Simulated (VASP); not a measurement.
# Ce8CN8 (a cell with a defect) in VASP: single point with PBE

Aim: the single point of Ce8CN8 (a cell with a defect) with PBE.

All numbers are computed with VASP 6.6.1; they aren't measurements. Logs are shortened: lines on timing, memory, paths and dates and some standing lists are left out, and cuts for length are marked.

**1. The cell of the first run**

The cell holds a defect, 17 atoms: a = 7.087 Å, b = 7.087 Å, c = 7.087 Å, α = 60.00°, β = 60.00°, γ = 60.00°.

**2. Single point, PBE**

Input file INCAR:

```
  PREC = Accurate
  ENCUT = 520
  EDIFF = 1E-6
  ISMEAR = -1
  SIGMA = 0.05
  LREAL = Auto
  LASPH = T
  NELM = 60
  ALGO = Normal
  ISIF = 2
  LWAVE = F
  LCHARG = F
  GGA = PE
  NBANDS = 84
```

Input file KPOINTS:

```
regular mesh
0
Gamma
  2 2 2
```

Input file POSCAR:

```
Ce8CN8
1.0
    0.0000000000      5.0110000000      5.0110000000
    5.0110000000      0.0000000000      5.0110000000
    5.0110000000      5.0110000000      0.0000000000
Ce N C
8 8 1
Direct
   -0.0017814460      0.0038265886     -0.0012382589
    0.0017445268     -0.0009873063      0.4993920930
   -0.0017394269      0.4984076863     -0.0012277078
   -0.0017682586      0.4983932122      0.5041620098
    0.4986932536     -0.0011165578      0.0027795803
    0.4986040166     -0.0011913375      0.4991663269
    0.5036822734      0.4983892775     -0.0012449485
    0.4987934313      0.5020906457      0.4993398260
    0.2490597230      0.2510175337      0.2497286308
    0.2038611942      0.2649761904      0.7653587073
    0.2491574209      0.7493628167      0.2498174199
    0.2491106049      0.7493250254      0.7512871815
    0.7647179029      0.2648873201      0.2046828957
    0.7646572267      0.2648409798      0.7652499404
    0.7508780687      0.7492622538      0.2497051504
    0.7648029611      0.7040965383      0.7653339292
    0.6241083274      0.1245095331      0.6253362239
```

Potentials or basis: VASP PAW PBE potentials, release 64 (Ce, N, C).

Started as:

```
$ cat potpaw_PBE.64/Ce/POTCAR potpaw_PBE.64/N/POTCAR potpaw_PBE.64/C/POTCAR > POTCAR
$ mpirun -np 1 vasp_std > vasp.out
```

OUTCAR:

```text
PREC = Accurate
   ENCUT = 520
   EDIFF = 1E-6
   ISMEAR = -1
   LREAL = Auto
   LASPH = T
   NELM = 60
   ISIF = 2
   GGA = PE

 ion  position               nearest neighbor table
   1  0.998  0.004  0.999-  10 2.35  13 2.35  14 2.35
   2  0.002  0.999  0.499-  17 2.19
   3  0.998  0.498  0.999-  10 2.35  16 2.35  13 2.35
   4  0.998  0.498  0.504-  10 2.35  16 2.35  14 2.35
   5  0.499  0.999  0.003-  17 2.18
   6  0.499  0.999  0.499-  17 2.18
   7  0.504  0.498  0.999-  16 2.35  13 2.35  14 2.35
   8  0.499  0.502  0.499-  17 2.18
   9  0.249  0.251  0.250-
  10  0.204  0.265  0.765-   1 2.35   4 2.35   3 2.35
  11  0.249  0.749  0.250-
  12  0.249  0.749  0.751-
  13  0.765  0.265  0.205-   7 2.35   1 2.35   3 2.35
  14  0.765  0.265  0.765-   7 2.35   1 2.35   4 2.35
  15  0.751  0.749  0.250-
  16  0.765  0.704  0.765-   7 2.35   4 2.35   3 2.35
  17  0.624  0.125  0.625-   6 2.18   5 2.18   8 2.18   2 2.19

  LATTYP: Found a face centered cubic cell.
 ALAT       =    10.0220000000

  Lattice vectors:

 A1 = (   0.0000000000,   5.0110000000,   5.0110000000)
 A2 = (   5.0110000000,   0.0000000000,   5.0110000000)
 A3 = (   5.0110000000,   5.0110000000,   0.0000000000)

Analysis of symmetry for initial positions (statically):
=====================================================================
 Subroutine PRICEL returns:
 Original cell was already a primitive cell.

 Routine SETGRP: Setting up the symmetry group for a
 face centered cubic supercell.

 Subroutine GETGRP returns: Found  1 space group operations
 (whereof  1 operations were pure point group operations)
 out of a pool of 48 trial point group operations.

The static configuration has the point symmetry C_1 .

Analysis of symmetry for dynamics (positions and initial velocities):
=====================================================================
 Subroutine PRICEL returns:
 Original cell was already a primitive cell.

 Routine SETGRP: Setting up the symmetry group for a
 face centered cubic supercell.

 Subroutine GETGRP returns: Found  1 space group operations
 (whereof  1 operations were pure point group operations)
 out of a pool of 48 trial point group operations.

The dynamic configuration has the point symmetry C_1 .

 Subroutine INISYM returns: Found  1 space group operations
 (whereof  1 operations are pure point group operations),
 and found     1 'primitive' translations

----------------------------------------------------------------------------------------

                                     Primitive cell

  volume of cell :     251.6536

  direct lattice vectors                    reciprocal lattice vectors
     0.000000000  5.011000000  5.011000000    -0.099780483  0.099780483  0.099780483
     5.011000000  0.000000000  5.011000000     0.099780483 -0.099780483  0.099780483
     5.011000000  5.011000000  0.000000000     0.099780483  0.099780483 -0.099780483

  length of vectors
     7.086624161  7.086624161  7.086624161     0.172824866  0.172824866  0.172824866

  position of ions in fractional coordinates (direct lattice)
     0.998218554  0.003826589  0.998761741
     0.001744527  0.999012694  0.499392093
     0.998260573  0.498407686  0.998772292
     0.998231741  0.498393212  0.504162010
     0.498693254  0.998883442  0.002779580
     0.498604017  0.998808662  0.499166327
[... 9 lines left out ...]
     0.764802961  0.704096538  0.765333929
     0.624108327  0.124509533  0.625336224

  ion indices of the primitive-cell ions
   primitive index   ion index
                 1           1
                 2           2
                 3           3
                 4           4
                 5           5
                 6           6
[... 9 lines left out ...]
                16          16
                17          17

----------------------------------------------------------------------------------------

 KPOINTS: regular mesh

Automatic generation of k-mesh.
 Grid dimensions read from file:
 generate k-points for:    2    2    2

 Generating k-lattice:

  Cartesian coordinates                     Fractional coordinates (reciprocal lattice)
    -0.049890241  0.049890241  0.049890241     0.500000000  0.000000000  0.000000000
     0.049890241 -0.049890241  0.049890241     0.000000000  0.500000000  0.000000000
     0.049890241  0.049890241 -0.049890241     0.000000000  0.000000000  0.500000000

  Length of vectors
     0.086412433  0.086412433  0.086412433

  Shift w.r.t. Gamma in fractional coordinates (k-lattice)
     0.000000000  0.000000000  0.000000000

 Subroutine IBZKPT returns following result:
 ===========================================

 Found      8 irreducible k-points:

 Following reciprocal coordinates:
            Coordinates               Weight
  0.000000  0.000000  0.000000      1.000000
  0.500000  0.000000  0.000000      1.000000
  0.000000  0.500000  0.000000      1.000000
  0.000000  0.000000  0.500000      1.000000
  0.500000  0.500000  0.500000      1.000000
  0.500000  0.500000  0.000000      1.000000
  0.000000  0.500000  0.500000      1.000000
  0.500000  0.000000  0.500000      1.000000
   k-points           NKPTS =      8   k-points in BZ     NKDIM =      8   number of bands    NBANDS=     84
   number of dos      NEDOS =    301   number of ions     NIONS =     17
   total plane-waves  NPLWV = 157464
   dimension x,y,z NGX =    54 NGY =   54 NGZ =   54
   dimension x,y,z NGXF=   108 NGYF=  108 NGZF=  108
   ions per type =               8   8   1
   NGX,Y,Z   is equivalent  to a cutoff of  12.67, 12.67, 12.67 a.u.
   NGXF,Y,Z  is equivalent  to a cutoff of  25.34, 25.34, 25.34 a.u.
 SYSTEM =  unknown system
   PREC   = accura    normal or accurate (medium, high low for compatibility)
   ISTART =      0    job   : 0-new  1-cont  2-samecut
   ICHARG =      2    charge: 1-file 2-atom 10-const
   ISPIN  =      1    spin polarized calculation?
   LNONCOLLINEAR =      F non collinear calculations
   LSORBIT =      F    spin-orbit coupling
   LASPH  =      T    aspherical Exc in radial PAW
   ENCUT  =  520.0 eV  38.22 Ry    6.18 a.u.  13.18 13.18 13.18*2*pi/ulx,y,z
   NELM   =     60;   NELMIN=  2; NELMDL= -5     # of ELM steps
   EDIFF  = 0.1E-05   stopping-criterion for ELM
   LREAL  =      T    real-space projection
   EDIFFG = 0.1E-04   stopping-criterion for IOM
   NSW    =      0    number of steps for IOM
   IBRION =     -1    ionic relax: 0-MD 1-quasi-New 2-CG
   NFREE  =      0    steps in history (QN), initial steepest desc. (CG)
   ISIF   =      2    stress and relaxation
   ISYM   =      2    0-nonsym 1-usesym 2-fastsym
   POTIM  = 0.5000    time-step for ionic-motion
   TEBEG  =    0.0;   TEEND  =   0.0 temperature during run
   PSTRESS=    0.0 pullay stress
   NELECT =     140.0000    total number of electrons
   NUPDOWN=      -1.0000    fix difference up-down
   EMIN   =  10.00;   EMAX   =-10.00  energy-range for DOS
   EFERMI =   0.00;   METHOD = LEGACY
   ISMEAR =    -1;   SIGMA  =   0.05  broadening in eV -4-tet -1-fermi 0-gaus
   EFERMI_NEDOS =   21; number of points for ismear=-14 and -15
   IALGO  =     38    algorithm
   IMIX   =      4    mixing-type and parameters
     AMIX     =   0.40;   BMIX     =  1.00
     AMIX_MAG =   1.60;   BMIX_MAG =  1.00
  volume/ion in A,a.u.               =      14.80        99.90
  Fermi-wavevector in a.u.,A,eV,Ry     =   1.346428  2.544380 24.665568  1.812868
  Thomas-Fermi vector in A             =   2.474261
   LORBIT       =      0    0 simple, 1 ext, 2 COOP (PROOUT), +10 PAW based schemes
   GGA     = PE    functional components
   LHFCALC =     F    Hartree Fock is set to
   AEXX    =    0.0000 exact exchange contribution
   IVDW    =     0    specifies the selected vdW correction
   LEPSILON=     F    determine dielectric tensor
   LRPA    =     F    only Hartree local field effects (RPA)
 non-spin polarized calculation
  energy-cutoff  :      520.00
  volume of cell :      251.65
 maximum number of plane-waves:      6855
 NGX is ok and might be reduce to    54
   NGX = 27   NGY = 27   NGZ = 27

 number of electron     140.0000005 magnetization

 Free energy of the ion-electron system (eV)
  ---------------------------------------------------
  ext. energy  EPLUGINS =         0.00000000
  ---------------------------------------------------
  free energy    TOTEN  =      -142.08421042 eV

  energy without entropy =     -141.87879562  energy(sigma->0) =     -141.98150302

 E-fermi :   9.0976     XC(G=0): -11.8856

 val. band max:        9.0760744806   @ k =   0.0000   0.5000   0.0000
 cond. band min:       9.1411848479   @ k =   0.0000   0.5000   0.0000
 fundamental gap:      0.0651103672
 Fermi energy:         9.0975670336

 k-point     1 :       0.0000    0.0000    0.0000
  band No.  band energies     occupation
      1     -25.1641      2.00000
      2     -24.8275      2.00000
      3     -24.8269      2.00000
      4     -24.8262      2.00000
      5     -24.8209      2.00000
      6     -24.6896      2.00000
[... 74 lines left out ...]
     81       9.6509      0.00003
     82       9.7407      0.00001

 k-point     2 :       0.5000    0.0000    0.0000
  band No.  band energies     occupation
      1     -25.0210      2.00000
      2     -24.9739      2.00000
      3     -24.8057      2.00000
      4     -24.8049      2.00000
      5     -24.7848      2.00000
      6     -24.7329      2.00000
[... 74 lines left out ...]
     81       9.6861      0.00002
     82       9.7405      0.00001
[... 423 lines left out ...]
     81       9.6593      0.00003
     82       9.6756      0.00002

 k-point     8 :       0.5000    0.0000    0.5000
  band No.  band energies     occupation
      1     -24.9568      2.00000
      2     -24.9500      2.00000
      3     -24.8306      2.00000
      4     -24.8301      2.00000
      5     -24.8217      2.00000
      6     -24.7887      2.00000
[... 74 lines left out ...]
     81       9.6593      0.00003
     82       9.6756      0.00002
 [bands above 82 left out]

------------------------ aborting loop because EDIFF is reached ----------------------------------------

  FORCE on cell =-STRESS in cart. coord.  units (eV):
  Direction    XX          YY          ZZ          XY          YZ          ZX
  --------------------------------------------------------------------------------------
  -------------------------------------------------------------------------------------
  Total       18.2236871     18.2241776     18.2189005     -0.0036919     -0.0014654     -0.0021373
  in kB      116.0228767    116.0259991    115.9924022     -0.0235050     -0.0093296     -0.0136071
  external PRESSURE =     116.0137593 kB  Pullay stress =       0.0000000 kB

 VOLUME and BASIS-vectors are now :
 -----------------------------------------------------------------------------
  energy-cutoff  :      520.00
  volume of cell :      251.65
      direct lattice vectors                 reciprocal lattice vectors
     0.000000000  5.011000000  5.011000000    -0.099780483  0.099780483  0.099780483
     5.011000000  0.000000000  5.011000000     0.099780483 -0.099780483  0.099780483
     5.011000000  5.011000000  0.000000000     0.099780483  0.099780483 -0.099780483

 POSITION                                       TOTAL-FORCE (eV/Angst)
 -----------------------------------------------------------------------------------
      5.02397     10.00687      5.02125         0.004050     -0.004820      0.002156
      7.50851      2.51120      5.01479        -0.022938      0.021802      0.018749
      7.50237     10.00713      7.49980        -0.004941     -0.006554     -0.008704
      5.02380      7.52850      7.49959         0.005197      0.003963     -0.007201
      5.01933      2.51288      7.50436         0.012801      0.012427     -0.019445
      7.50635      4.99983      7.50353        -0.010378     -0.010360     -0.014395
[... 9 lines left out ...]
      7.36332      7.66752      7.36066         0.003794     -0.003285      0.004670
      3.75748      6.26097      3.75132        -0.000988     -0.001292      0.000701
 -----------------------------------------------------------------------------------
    total drift:                               -0.001640     -0.002079     -0.002796

  FREE ENERGIE OF THE ION-ELECTRON SYSTEM (eV)
  ---------------------------------------------------
  free  energy   TOTEN  =      -142.0842104208 eV

  energy  without entropy=     -141.8787956207  energy(sigma->0) =     -141.98150302
```

Run time: 23 min. Hardware: 1 thread of AMD EPYC 7R13 (Zen 3), shared host; peak memory 0.45 GiB.

What came out:

```
Free energy            : -142.0842 eV
Pressure               : 11.6 GPa
Largest force          : 0.037 eV/Å
Band gap on the k mesh : 0.07 eV
```

Forces on the atoms (eV/Å):
```
Ce   0.004 -0.005  0.002
Ce  -0.023  0.022  0.019
Ce  -0.005 -0.007 -0.009
Ce   0.005  0.004 -0.007
Ce   0.013  0.012 -0.019
Ce  -0.010 -0.010 -0.014
Ce  -0.004  0.003  0.002
Ce   0.019 -0.021  0.015
N   -0.003  0.003 -0.004
N   -0.004  0.004  0.005
N    0.003  0.003  0.003
N   -0.003 -0.003  0.003
N    0.002  0.002  0.001
N    0.000  0.001  0.003
N    0.002 -0.003 -0.004
N    0.004 -0.003  0.005
C   -0.001 -0.001  0.001
```

Levels at points of the mesh, in eV from the valence-band top:
```
           k point  band 68  band 69  band 70  band 71  band 72  band 73
(0.00, 0.00, 0.00)    -0.64    -0.63    -0.63     0.13     0.30     0.47
(0.50, 0.00, 0.00)    -0.55     0.00     0.00     0.07     0.07     0.07
(0.00, 0.50, 0.00)    -0.55     0.00     0.00     0.07     0.07     0.07
(0.00, 0.00, 0.50)    -0.54     0.00     0.00     0.07     0.07     0.08
(0.50, 0.50, 0.50)    -0.54     0.00     0.00     0.07     0.07     0.08
(0.50, 0.50, 0.00)    -0.58    -0.15    -0.04     0.28     0.29     0.32
(0.00, 0.50, 0.50)    -0.58    -0.15    -0.04     0.28     0.28     0.32
(0.50, 0.00, 0.50)    -0.58    -0.15    -0.04     0.28     0.28     0.32
```

Caveat: the k points lie up to 0.54 Å⁻¹ apart; spin-orbit coupling is left out, which moves the levels of the heavy elements; without U or exact exchange the f levels are misplaced, which can close gaps and shift moments and volumes. Spin polarisation is off, so any magnetic state and its effect on volume and gap are missing.
